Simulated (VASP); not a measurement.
# PbF2 in VASP: notebook, part 2 of 4

VASP 6.6.1. Earlier steps stand in the parts before.

## 3. Single point, r2SCAN

POSCAR reads:

```
PbF2
1.0
    0.0000000000      2.9458082836      2.9458082836
    2.9458082836      0.0000000000      2.9458082836
    2.9458082836      2.9458082836      0.0000000000
Pb F
1 2
Direct
    0.0000000000      0.0000000000      0.0000000000
    0.2500000000      0.2500000000      0.2500000000
    0.7500000000      0.7500000000      0.7500000000
```

INCAR.step1 reads:

```
ALGO = Normal
EDIFF = 1E-5
ENCUT = 660
GGA = PE
GGA_COMPAT = F
ISMEAR = 0
LASPH = T
LCHARG = F
LREAL = F
LWAVE = T
NBANDS = 21
NELM = 120
PREC = Accurate
SIGMA = 0.01
```

INCAR.step2 reads:

```
ALGO = Normal
EDIFF = 1E-6
ENCUT = 660
GGA_COMPAT = F
ISIF = 2
ISMEAR = 0
ISTART = 1
LASPH = T
LCHARG = T
LELF = T
LMIXTAU = T
LREAL = F
LVHAR = T
LWAVE = F
METAGGA = R2SCAN
NBANDS = 21
NELM = 120
PREC = Accurate
SIGMA = 0.01
```

KPOINTS reads:

```
k-points
0
Gamma
  8 8 8
```

Potentials or basis: VASP PAW PBE potentials, release 64 (Pb_d, F).

The run is started by

```sh
cat potpaw_PBE.64/Pb_d/POTCAR potpaw_PBE.64/F/POTCAR > POTCAR
cp INCAR.step1 INCAR
mpirun -np 1 vasp_std > vasp.out
cp INCAR.step2 INCAR
mpirun -np 1 vasp_std > vasp.out
```

OUTCAR:

```text
EDIFF = 1E-6
   ENCUT = 660
   ISIF = 2
   ISMEAR = 0
   ISTART = 1
   LASPH = T
   LREAL = F
   METAGGA = R2SCAN
   NELM = 120
   PREC = Accurate

 ion  position               nearest neighbor table
   1  0.000  0.000  0.000-   3 2.55   3 2.55   3 2.55   2 2.55   3 2.55   2 2.55   2 2.55   2 2.55

   2  0.250  0.250  0.250-   1 2.55   1 2.55   1 2.55   1 2.55
   3  0.750  0.750  0.750-   1 2.55   1 2.55   1 2.55   1 2.55

  LATTYP: Found a face centered cubic cell.
 ALAT       =     5.8916165672

  Lattice vectors:

 A1 = (   0.0000000000,   2.9458082836,   2.9458082836)
 A2 = (   2.9458082836,   0.0000000000,   2.9458082836)
 A3 = (   2.9458082836,   2.9458082836,   0.0000000000)

Analysis of symmetry for initial positions (statically):
=====================================================================
 Subroutine PRICEL returns:
 Original cell was already a primitive cell.

 Routine SETGRP: Setting up the symmetry group for a
 face centered cubic supercell.

 Subroutine GETGRP returns: Found 48 space group operations
 (whereof 48 operations were pure point group operations)
 out of a pool of 48 trial point group operations.

The static configuration has the point symmetry O_h .

Analysis of symmetry for dynamics (positions and initial velocities):
=====================================================================
 Subroutine PRICEL returns:
 Original cell was already a primitive cell.

 Routine SETGRP: Setting up the symmetry group for a
 face centered cubic supercell.

 Subroutine GETGRP returns: Found 48 space group operations
 (whereof 48 operations were pure point group operations)
 out of a pool of 48 trial point group operations.

The dynamic configuration has the point symmetry O_h .

 Subroutine INISYM returns: Found 48 space group operations
 (whereof 48 operations are pure point group operations),
 and found     1 'primitive' translations

[... 111 lines left out ...]
   ISMEAR =     0;   SIGMA  =   0.01  broadening in eV -4-tet -1-fermi 0-gaus
   EFERMI_NEDOS =   21; number of points for ismear=-14 and -15
   IALGO  =     38    algorithm
   IMIX   =      4    mixing-type and parameters
     AMIX     =   0.40;   BMIX     =  1.00
     AMIX_MAG =   1.60;   BMIX_MAG =  1.00
  volume/ion in A,a.u.               =      17.04       115.01
  Fermi-wavevector in a.u.,A,eV,Ry     =   1.339408  2.531115 24.409055  1.794015
  Thomas-Fermi vector in A             =   2.467803
   LORBIT       =      0    0 simple, 1 ext, 2 COOP (PROOUT), +10 PAW based schemes
   METAGGA = R2SCAN    functional components
   LHFCALC =     F    Hartree Fock is set to
   AEXX    =    0.0000 exact exchange contribution
   IVDW    =     0    specifies the selected vdW correction
   LEPSILON=     F    determine dielectric tensor
   LRPA    =     F    only Hartree local field effects (RPA)
 non-spin polarized calculation
 Gauss-broadening in eV      SIGMA  =   0.01
  energy-cutoff  :      660.00
  volume of cell :       51.13
 maximum number of plane-waves:      1996
   NGX = 17   NGY = 17   NGZ = 17

 number of electron      28.0000010 magnetization

 Free energy of the ion-electron system (eV)
  ---------------------------------------------------
  ext. energy  EPLUGINS =         0.00000000
  ---------------------------------------------------
  free energy    TOTEN  =       -70.16540355 eV

  energy without entropy =      -70.16540355  energy(sigma->0) =      -70.16540355

 E-fermi :   1.8147     XC(G=0): -10.1072

 val. band max:        1.7392914488   @ k =  -0.2500   0.5000   0.2500
 cond. band min:       6.6675359802   @ k =   0.5000   0.5000   0.0000
 fundamental gap:      4.9282445315
 Fermi energy:         1.8146789157

 k-point     1 :       0.0000    0.0000    0.0000
  band No.  band energies     occupation
      1     -20.8057      2.00000
      2     -20.1866      2.00000
      3     -13.1542      2.00000
      4     -13.1542      2.00000
      5     -13.1542      2.00000
      6     -13.0959      2.00000
[... 565 lines left out ...]
     20      18.6762      0.00000
     21      19.0240      0.00000

 [... further k-points ...]

------------------------ aborting loop because EDIFF is reached ----------------------------------------

  FORCE on cell =-STRESS in cart. coord.  units (eV):
  Direction    XX          YY          ZZ          XY          YZ          ZX
  --------------------------------------------------------------------------------------
  -------------------------------------------------------------------------------------
  Total        0.3350913      0.3350913      0.3350913      0.0000000     -0.0000000     -0.0000000
  in kB       10.5009926     10.5009926     10.5009926      0.0000000     -0.0000000     -0.0000000
  external PRESSURE =      10.5009926 kB  Pullay stress =       0.0000000 kB

 VOLUME and BASIS-vectors are now :
 -----------------------------------------------------------------------------
  energy-cutoff  :      660.00
  volume of cell :       51.13
      direct lattice vectors                 reciprocal lattice vectors
     0.000000000  2.945808284  2.945808284    -0.169732702  0.169732702  0.169732702
     2.945808284  0.000000000  2.945808284     0.169732702 -0.169732702  0.169732702
     2.945808284  2.945808284  0.000000000     0.169732702  0.169732702 -0.169732702

 POSITION                                       TOTAL-FORCE (eV/Angst)
 -----------------------------------------------------------------------------------
      0.00000      0.00000      0.00000        -0.000000     -0.000000     -0.000000
      1.47290      1.47290      1.47290         0.000000      0.000000     -0.000000
      4.41871      4.41871      4.41871        -0.000000      0.000000      0.000000
 -----------------------------------------------------------------------------------
    total drift:                                0.000000      0.000000      0.000000

  FREE ENERGIE OF THE ION-ELECTRON SYSTEM (eV)
  ---------------------------------------------------
  free  energy   TOTEN  =       -70.1654035500 eV

  energy  without entropy=      -70.1654035500  energy(sigma->0) =      -70.16540355
```

OSZICAR.step1:

```text
N       E                     dE             d eps       ncg     rms          rms(c)
DAV:   1     0.337632284605E+03    0.33763E+03   -0.16883E+04  1218   0.182E+03
DAV:   2     0.164033291970E+02   -0.32123E+03   -0.30143E+03  1300   0.480E+02
DAV:   3    -0.152064379735E+02   -0.31610E+02   -0.31133E+02  1433   0.153E+02
DAV:   4    -0.161831897123E+02   -0.97675E+00   -0.97603E+00  1368   0.279E+01
DAV:   5    -0.162147969607E+02   -0.31607E-01   -0.31606E-01  1562   0.529E+00    0.794E+00
DAV:   6    -0.143234456048E+02    0.18914E+01   -0.84709E+00  1645   0.232E+01    0.261E+00
DAV:   7    -0.143241259131E+02   -0.68031E-03   -0.44566E-01  1258   0.411E+00    0.156E+00
DAV:   8    -0.143224498007E+02    0.16761E-02   -0.10290E-01  1288   0.359E+00    0.561E-01
DAV:   9    -0.143187747245E+02    0.36751E-02   -0.20120E-02  1629   0.111E+00    0.104E-01
DAV:  10    -0.143199215101E+02   -0.11468E-02   -0.15207E-03  1278   0.311E-01    0.320E-02
DAV:  11    -0.143199169229E+02    0.45872E-05   -0.11947E-04  1415   0.917E-02    0.907E-03
DAV:  12    -0.143199261415E+02   -0.92186E-05   -0.18088E-05  1303   0.290E-02
   1 F= -.14319926E+02 E0= -.14319926E+02  d E =-.336842E-30
```

It took 2.6 min on 1 thread of Oxide Virtual Turin-like, shared host; peak memory 0.2 GiB.

What came out:

| Quantity | Value |
| --- | --- |
| Free energy | -70.1654 eV |
| Pressure | 1.1 GPa |
| Band gap on the k mesh | 4.93 eV (least direct gap 5.07 eV) |

Caveat: the PAW data sets were made with another functional, which shifts forces and pressure a little; spin-orbit coupling is left out, which moves the levels of the heavy elements.

(Continued in part 3 of 4.)
